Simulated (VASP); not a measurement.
# C (Fd-3m) in VASP: a series of runs

The runs below take C through elastic constants, with LDA.

Everything below comes from runs of VASP 6.6.1. Logs are shortened: lines on timing, memory, paths and dates and some standing lists are left out, and cuts for length are marked.

**1. The cell of the first run**

It takes space group Fd-3m (No. 227, cubic). The conventional cell has a = 3.496 Å, b = 3.496 Å, c = 3.496 Å, α = 90.00°, β = 90.00°, γ = 90.00°. C (site symmetry -43m) has 4 C at 1.51 Å within 2.0 Å.

**2. Elastic constants, LDA**

INCAR

```
PREC     = Accurate       # precision mode
ENCUT    = 600            # plane-wave cutoff, eV
EDIFF    = 1E-8           # SCF threshold, eV
ISMEAR   = 0              # smearing method
SIGMA    = 0.01           # smearing width, eV
LREAL    = F              # projectors in reciprocal space
LASPH    = T              # aspherical terms in the spheres
NELM     = 60             # most SCF steps
ALGO     = Normal         # electronic algorithm
ISIF     = 3              # what is computed and relaxed
LWAVE    = F              # write WAVECAR
LCHARG   = T              # write CHGCAR
GGA      = CA             # functional
IBRION   = 6              # ionic algorithm
NFREE    = 2            
POTIM    = 0.015          # step
NSW      = 1              # ionic steps
```

KPOINTS

```
regular mesh
0
Gamma
  10 10 10
```

POSCAR

```
C
1.0
    0.0000000000      1.7480711187      1.7480711187
    1.7480711187      0.0000000000      1.7480711187
    1.7480711187      1.7480711187      0.0000000000
C
2
Direct
    0.5000000000      0.5000000000      0.5000000000
    0.7500000000      0.7500000000      0.7500000000
```

Potentials or basis: VASP PAW LDA potentials, release 64 (C).

On the command line:

```
$ cat potpaw_LDA.64/C/POTCAR > POTCAR
$ mpirun -np 1 vasp_std > vasp.out
```

OUTCAR:

```text
PREC = Accurate
   ENCUT = 600
   EDIFF = 1E-8
   ISMEAR = 0
   LREAL = F
   LASPH = T
   NELM = 60
   ISIF = 3
   GGA = CA
   IBRION = 6
   NFREE = 2
   POTIM = 0.015
   NSW = 1

 ion  position               nearest neighbor table
   1  0.500  0.500  0.500-   2 1.51   2 1.51   2 1.51   2 1.51
   2  0.750  0.750  0.750-   1 1.51   1 1.51   1 1.51   1 1.51

  LATTYP: Found a face centered cubic cell.
 ALAT       =     3.4961422374

  Lattice vectors:

 A1 = (   0.0000000000,   1.7480711187,   1.7480711187)
 A2 = (   1.7480711187,   0.0000000000,   1.7480711187)
 A3 = (   1.7480711187,   1.7480711187,   0.0000000000)

Analysis of symmetry for initial positions (statically):
=====================================================================
 Subroutine PRICEL returns:
 Original cell was already a primitive cell.

 Routine SETGRP: Setting up the symmetry group for a
 face centered cubic supercell.

 Subroutine GETGRP returns: Found 48 space group operations
 (whereof 24 operations were pure point group operations)
 out of a pool of 48 trial point group operations.

The static configuration has the point symmetry T_d .
 The point group associated with its full space group is O_h .

Analysis of symmetry for dynamics (positions and initial velocities):
=====================================================================
 Subroutine PRICEL returns:
 Original cell was already a primitive cell.

 Routine SETGRP: Setting up the symmetry group for a
 face centered cubic supercell.

 Subroutine GETGRP returns: Found 48 space group operations
 (whereof 24 operations were pure point group operations)
 out of a pool of 48 trial point group operations.

The dynamic configuration has the point symmetry T_d .
 The point group associated with its full space group is O_h .

 Subroutine INISYM returns: Found 48 space group operations
 (whereof 24 operations are pure point group operations),
 and found     1 'primitive' translations

----------------------------------------------------------------------------------------

                                     Primitive cell

  volume of cell :      10.6833

  direct lattice vectors                    reciprocal lattice vectors
     0.000000000  1.748071119  1.748071119    -0.286029553  0.286029553  0.286029553
     1.748071119  0.000000000  1.748071119     0.286029553 -0.286029553  0.286029553
     1.748071119  1.748071119  0.000000000     0.286029553  0.286029553 -0.286029553

  length of vectors
     2.472145884  2.472145884  2.472145884     0.495417718  0.495417718  0.495417718

  position of ions in fractional coordinates (direct lattice)
     0.500000000  0.500000000  0.500000000
     0.750000000  0.750000000  0.750000000

  ion indices of the primitive-cell ions
   primitive index   ion index
                 1           1
                 2           2

----------------------------------------------------------------------------------------

 KPOINTS: regular mesh

Automatic generation of k-mesh.
 Grid dimensions read from file:
 generate k-points for:   10   10   10

 Generating k-lattice:

  Cartesian coordinates                     Fractional coordinates (reciprocal lattice)
    -0.028602955  0.028602955  0.028602955     0.100000000  0.000000000  0.000000000
     0.028602955 -0.028602955  0.028602955     0.000000000  0.100000000  0.000000000
     0.028602955  0.028602955 -0.028602955     0.000000000  0.000000000  0.100000000

  Length of vectors
     0.049541772  0.049541772  0.049541772
[... 101 lines left out ...]
  free energy    TOTEN  =       -20.23328228 eV

  energy without entropy =      -20.23328228  energy(sigma->0) =      -20.23328228

------------------------ aborting loop because EDIFF is reached ----------------------------------------

  FORCE on cell =-STRESS in cart. coord.  units (eV):
  Direction    XX          YY          ZZ          XY          YZ          ZX
  --------------------------------------------------------------------------------------
  -------------------------------------------------------------------------------------
  Total        1.0637553      1.0637553      1.0637553     -0.0000000     -0.0000000     -0.0000000
  in kB      159.5309777    159.5309777    159.5309777     -0.0000000     -0.0000000     -0.0000000
  external PRESSURE =     159.5309777 kB  Pullay stress =       0.0000000 kB
[... 89 lines left out ...]
  FREE ENERGIE OF THE ION-ELECTRON SYSTEM (eV)
  ---------------------------------------------------
  free  energy   TOTEN  =       -20.2083699811 eV

  energy  without entropy=      -20.2083699811  energy(sigma->0) =      -20.20836998

[... ionic steps 4 to 12 ...]

--------------------------------------- Ionic step       13  -------------------------------------------

 number of electron       7.9999999 magnetization

------------------------ aborting loop because EDIFF is reached ----------------------------------------
[... 67 lines left out ...]
--------------------------------------- Ionic step       15  -------------------------------------------

 number of electron       7.9999999 magnetization

 Free energy of the ion-electron system (eV)
  ---------------------------------------------------
  ext. energy  EPLUGINS =         0.00000000
  ---------------------------------------------------
  free energy    TOTEN  =       -20.22863708 eV

  energy without entropy =      -20.22863708  energy(sigma->0) =      -20.22863708

 E-fermi :  11.0377     XC(G=0): -13.7919

 val. band max:       10.8612832726   @ k =   0.0000   0.0000   0.0000
 cond. band min:      14.8909914994   @ k =   0.4000   0.4000   0.0000
 fundamental gap:      4.0297082269
 Fermi energy:        11.0376984353

 k-point     1 :       0.0000    0.0000    0.0000
  band No.  band energies     occupation
      1     -11.5148      2.00000
      2      10.3771      2.00000
      3      10.6226      2.00000
      4      10.8613      2.00000
      5      16.1201      0.00000
      6      16.3271      0.00000
      7      16.5455      0.00000
      8      25.5692      0.00000
[... 243 lines left out ...]
 k-point    24 :       0.4000    0.3000    0.0000
  band No.  band energies     occupation
      1      -6.7313      2.00000
      2       2.5352      2.00000
      3       4.2281      2.00000
      4       4.9611      2.00000
      5      15.5610      0.00000
      6      18.7516      0.00000
      7      25.2323      0.00000
      8      25.4413      0.00000

 [... further k-points ...]
[... 5 lines left out ...]
  --------------------------------------------------------------------------------------
  -------------------------------------------------------------------------------------
  Total        1.0663062      1.0717424      1.0717424      0.0000000     -0.0918114      0.0000000
  in kB      159.9135378    160.7288073    160.7288073      0.0000000    -13.7689241      0.0000000
  external PRESSURE =     160.4570508 kB  Pullay stress =       0.0000000 kB
[... 17 lines left out ...]
  FREE ENERGIE OF THE ION-ELECTRON SYSTEM (eV)
  ---------------------------------------------------
  free  energy   TOTEN  =       -20.2286370831 eV

  energy  without entropy=      -20.2286370831  energy(sigma->0) =      -20.22863708

 INTERNAL STRAIN TENSORS FROM STRAINED CELLS
 ============================================

 INTERNAL STRAIN TENSOR FOR ION    1 for displacements in x,y,z  (eV/Angst):
          X           Y           Z          XY          YZ          ZX
  --------------------------------------------------------------------------------
  x    -0.00000     0.00000    -0.00000     0.00000     6.12363     0.00000
  y     0.00000     0.00000    -0.00000     0.00000     0.00000     6.12349
  z     0.00000    -0.00000     0.00000     6.12437     0.00000     0.00000

 INTERNAL STRAIN TENSORS FROM DISPLACED ATOMS
 ============================================

 INTERNAL STRAIN TENSOR FOR ION    1 for displacements in x,y,z  (eV/Angst):
          X           Y           Z          XY          YZ          ZX
  --------------------------------------------------------------------------------
  x    -0.00000    -0.00000    -0.00000     0.00000     6.12315     0.00000
  y    -0.00000     0.00000    -0.00000     0.00000     0.00000     6.12315
  z    -0.00000    -0.00000    -0.00000     6.12315     0.00000     0.00000

 INTERNAL STRAIN TENSOR FOR ION    2 for displacements in x,y,z  (eV/Angst):
          X           Y           Z          XY          YZ          ZX
  --------------------------------------------------------------------------------
  x     0.00000     0.00000     0.00000     0.00000    -6.12315     0.00000
  y     0.00000    -0.00000     0.00000     0.00000     0.00000    -6.12315
  z     0.00000     0.00000     0.00000    -6.12315     0.00000     0.00000

 Eigenvectors and eigenvalues of the dynamical matrix
 ----------------------------------------------------

   1 f  =   40.988879 THz   257.540725 2PiTHz 1367.241846 cm-1   169.516308 meV
             X         Y         Z           dx          dy          dz
      1.748071  1.748071  1.748071     0.000000   -0.707107    0.000000
      2.622107  2.622107  2.622107     0.000000    0.707107    0.000000
[... 21 lines left out ...]
   6 f  =    0.000000 THz     0.000000 2PiTHz    0.000000 cm-1     0.000000 meV
             X         Y         Z           dx          dy          dz
      1.748071  1.748071  1.748071     0.000000    0.000000    0.707107
      2.622107  2.622107  2.622107     0.000000    0.000000    0.707107

--------------------------------------------------------------------------------------------------------

 ELASTIC MODULI CONTR FROM IONIC RELAXATION (kBar)
 Direction    XX          YY          ZZ          XY          YZ          ZX
 --------------------------------------------------------------------------------
 XX          -0.0000     -0.0000     -0.0000      0.0000      0.0000      0.0000
 YY          -0.0000     -0.0000     -0.0000      0.0000      0.0000     -0.0000
 ZZ          -0.0000     -0.0000     -0.0000      0.0000      0.0000      0.0000
 XY           0.0000      0.0000      0.0000   -136.1989      0.0000      0.0000
 YZ           0.0000      0.0000      0.0000      0.0000   -136.1989      0.0000
 ZX           0.0000     -0.0000      0.0000      0.0000      0.0000   -136.1989
 --------------------------------------------------------------------------------

 TOTAL ELASTIC MODULI (kBar)
 Direction    XX          YY          ZZ          XY          YZ          ZX
 --------------------------------------------------------------------------------
 XX       11622.4239   1778.6435   1778.6435     -0.0000      0.0000      0.0000
 YY        1778.6435  11622.4239   1778.6435     -0.0000     -0.0000     -0.0000
 ZZ        1778.6435   1778.6435  11622.4239      0.0000      0.0000      0.0000
 XY          -0.0000     -0.0000      0.0000   6344.7335     -0.0000     -0.0000
 YZ           0.0000     -0.0000      0.0000     -0.0000   6344.7335      0.0000
 ZX           0.0000     -0.0000      0.0000     -0.0000      0.0000   6344.7335
 --------------------------------------------------------------------------------
```

It took 1.7 min on 1 thread of Intel Xeon Platinum 8259CL at 2.50GHz (Skylake/Cascade Lake), shared host; peak memory 0.16 GiB.

Results:

```
Elastic constants C11, C12, C44 : 1178, 194, 634 GPa
Voigt bulk modulus              : 522 GPa
Highest phonon frequency at Γ   : 1367 cm⁻¹
```

Phonon frequencies in cm⁻¹ (negative: imaginary):
| q point | frequencies |
| --- | --- |
| (0.000, 0.000, 0.000) | 0 0 0 1367 1367 1367 |

Elastic tensor in Voigt notation (GPa, in the Cartesian axes of the cell as first typed):
```
1178  194  194    0    0    0
 194 1178  194    0    0    0
 194  194 1178    0    0    0
   0    0    0  634    0    0
   0    0    0    0  634    0
   0    0    0    0    0  634
```

Clamped-ion elastic tensor (GPa):
```
1178  194  194    0    0    0
 194 1178  194    0    0    0
 194  194 1178    0    0    0
   0    0    0  648    0    0
   0    0    0    0  648    0
   0    0    0    0    0  648
```

Pressure term: the cell is under a pressure of 16.0 GPa, the mean of the first three numbers on the first "in kB" line of OUTCAR. With IBRION = 6, VASP's tables follow a convention in which the nine constants of the upper-left block (C11, C12, …, C33) lack the cell's pressure, while stability, moduli and sound speeds follow from the slopes of stress against strain, which include it. So 16.0 GPa was added to those nine, and the others, such as C44, are unchanged. That makes C11 1178 GPa in place of 1162, and the Voigt bulk modulus 522 GPa in place of 506. The table in the OUTCAR excerpt is as VASP printed it.

Caveat: the cell is under stress, which shifts elastic constants.

**3. Elastic constants, LDA**

This run uses another cell than the first one, of 5.39 Å³/atom, 1.010 times its volume.

INCAR

```
PREC = Accurate
ENCUT = 600
EDIFF = 1E-8
ISMEAR = 0
SIGMA = 0.01
LREAL = F
LASPH = T
NELM = 80
ALGO = Normal
ISIF = 3
LWAVE = F
LCHARG = F
GGA = CA
IBRION = 6
NFREE = 2
POTIM = 0.015
NSW = 1
```

KPOINTS is that of step 2.

POSCAR

```
C
1.0
    0.0000000000      1.7537826711      1.7537826711
    1.7537826711      0.0000000000      1.7537826711
    1.7537826711      1.7537826711      0.0000000000
C
2
Direct
    0.5000000000      0.5000000000      0.5000000000
    0.7500000000      0.7500000000      0.7500000000
```

Potentials or basis: VASP PAW LDA potentials, release 64 (C).

On the command line:

```
$ cat potpaw_LDA.64/C/POTCAR > POTCAR
$ mpirun -np 1 vasp_std > vasp.out
```

Wall time 1.7 min (1 thread of Intel Xeon Platinum 8259CL at 2.50GHz (Skylake/Cascade Lake), shared host); peak memory 0.16 GiB.

The run converged. Its results:

```yaml
Elastic_constants_C11_C12_C44: 1154, 179, 621 GPa
Voigt_bulk_modulus: 504 GPa
Highest_phonon_frequency_at_Γ: 1354 cm⁻¹
```

Phonon frequencies in cm⁻¹ (negative: imaginary):
| q point | frequencies |
| --- | --- |
| (0.000, 0.000, 0.000) | 0 0 0 1354 1354 1354 |

Elastic tensor in Voigt notation (GPa, in the Cartesian axes of the cell as first typed):
```
1154  179  179    0    0    0
 179 1154  179    0    0    0
 179  179 1154    0    0    0
   0    0    0  621    0    0
   0    0    0    0  621    0
   0    0    0    0    0  621
```

Clamped-ion elastic tensor (GPa):
```
1154  179  179    0    0    0
 179 1154  179    0    0    0
 179  179 1154    0    0    0
   0    0    0  633    0    0
   0    0    0    0  633    0
   0    0    0    0    0  633
```

Pressure term: here the cell is under a pressure of 10.9 GPa, so 10.9 GPa was added to the nine constants of the upper-left block (C11, C12, …, C33). That makes C11 1154 GPa in place of 1143, and the Voigt bulk modulus 504 GPa in place of 493.

Caveat: the cell is under stress, which shifts elastic constants.

**4. Elastic constants, LDA**

This run uses another cell than the first one, of 5.43 Å³/atom, 1.016 times its volume.

INCAR

```
SYSTEM = C
PREC = Accurate ; ENCUT = 600
EDIFF = 1E-8 ; ISMEAR = 0
SIGMA = 0.01 ; LREAL = .False.
LASPH = .True. ; NELM = 100
ALGO = Normal ; ISIF = 3
LWAVE = .False. ; LCHARG = .False.
IBRION = 6 ; NFREE = 2
POTIM = 0.015 ; NSW = 1
```

KPOINTS

```
Automatic mesh
0
Gamma
  10 10 10
  0 0 0
```

POSCAR

```
C
1.0
    0.0000000000      1.7573025676      1.7573025676
    1.7573025676      0.0000000000      1.7573025676
    1.7573025676      1.7573025676      0.0000000000
C
2
Direct
    0.5000000000      0.5000000000      0.5000000000
    0.7500000000      0.7500000000      0.7500000000
```

On the command line:

```
$ cat potpaw_LDA.64/C/POTCAR > POTCAR
$ mpirun -np 1 vasp_std > vasp.out
```

Wall time 1.7 min (1 thread of Intel Xeon Platinum 8259CL at 2.50GHz (Skylake/Cascade Lake), shared host); peak memory 0.15 GiB.

It converged, with:

```
Elastic constants C11, C12, C44 : 1139, 171, 613 GPa
Voigt bulk modulus              : 493 GPa
Highest phonon frequency at Γ   : 1346 cm⁻¹
```

Phonon frequencies in cm⁻¹ (negative: imaginary):
```csv
q point,frequencies
"(0.000, 0.000, 0.000)",0 0 0 1346 1346 1346
```

Elastic tensor in Voigt notation (GPa, in the Cartesian axes of the cell as first typed):
```
1139  171  171    0    0    0
 171 1139  171    0    0    0
 171  171 1139    0    0    0
   0    0    0  613    0    0
   0    0    0    0  613    0
   0    0    0    0    0  613
```

Clamped-ion elastic tensor (GPa):
```
1139  171  171    0    0    0
 171 1139  171    0    0    0
 171  171 1139    0    0    0
   0    0    0  623    0    0
   0    0    0    0  623    0
   0    0    0    0    0  623
```

Pressure term: here the cell is under a pressure of 7.9 GPa, so 7.9 GPa was added to the nine constants of the upper-left block (C11, C12, …, C33). That makes C11 1139 GPa in place of 1131, and the Voigt bulk modulus 493 GPa in place of 486.

Caveat: the cell is under stress, which shifts elastic constants.

**5. Elastic constants, LDA**

This run uses another cell than the first one, of 5.46 Å³/atom, 1.022 times its volume.

INCAR

```
PREC = Accurate ; ENCUT = 600
EDIFF = 1E-8 ; ISMEAR = 0
SIGMA = 0.01 ; LREAL = F
LASPH = T ; NELM = 80
ALGO = Normal ; ISIF = 3
LWAVE = F ; LCHARG = F
GGA = CA ; IBRION = 6
NFREE = 2 ; POTIM = 0.015
NSW = 1
```

KPOINTS

```
Automatic mesh
0
Gamma
  10 10 10
```

POSCAR

```
C
1.0
    0.0000000000      1.7609084281      1.7609084281
    1.7609084281      0.0000000000      1.7609084281
    1.7609084281      1.7609084281      0.0000000000
C
2
Direct
    0.5000000000      0.5000000000      0.5000000000
    0.7500000000      0.7500000000      0.7500000000
```

On the command line:

```
$ cat potpaw_LDA.64/C/POTCAR > POTCAR
$ mpirun -np 1 vasp_std > vasp.out
```

It took 2 min on 1 thread of Intel Xeon Platinum 8259CL at 2.50GHz (Skylake/Cascade Lake), shared host; peak memory 0.15 GiB.

It converged, with:

| Quantity | Value |
| --- | --- |
| Elastic constants C11, C12, C44 | 1124, 162, 605 GPa |
| Voigt bulk modulus | 483 GPa |
| Highest phonon frequency at Γ | 1338 cm⁻¹ |

Phonon frequencies in cm⁻¹ (negative: imaginary):
| q point | frequencies |
| --- | --- |
| (0.000, 0.000, 0.000) | 0 0 0 1338 1338 1338 |

Elastic tensor in Voigt notation (GPa, in the Cartesian axes of the cell as first typed):
```
1124  162  162    0    0    0
 162 1124  162    0    0    0
 162  162 1124    0    0    0
   0    0    0  605    0    0
   0    0    0    0  605    0
   0    0    0    0    0  605
```

Clamped-ion elastic tensor (GPa):
```
1124  162  162    0    0    0
 162 1124  162    0    0    0
 162  162 1124    0    0    0
   0    0    0  614    0    0
   0    0    0    0  614    0
   0    0    0    0    0  614
```

Pressure term: here the cell is under a pressure of 4.9 GPa, so 4.9 GPa was added to the nine constants of the upper-left block (C11, C12, …, C33). That makes C11 1124 GPa in place of 1119, and the Voigt bulk modulus 483 GPa in place of 478.

Caveat: the cell is under stress, which shifts elastic constants.
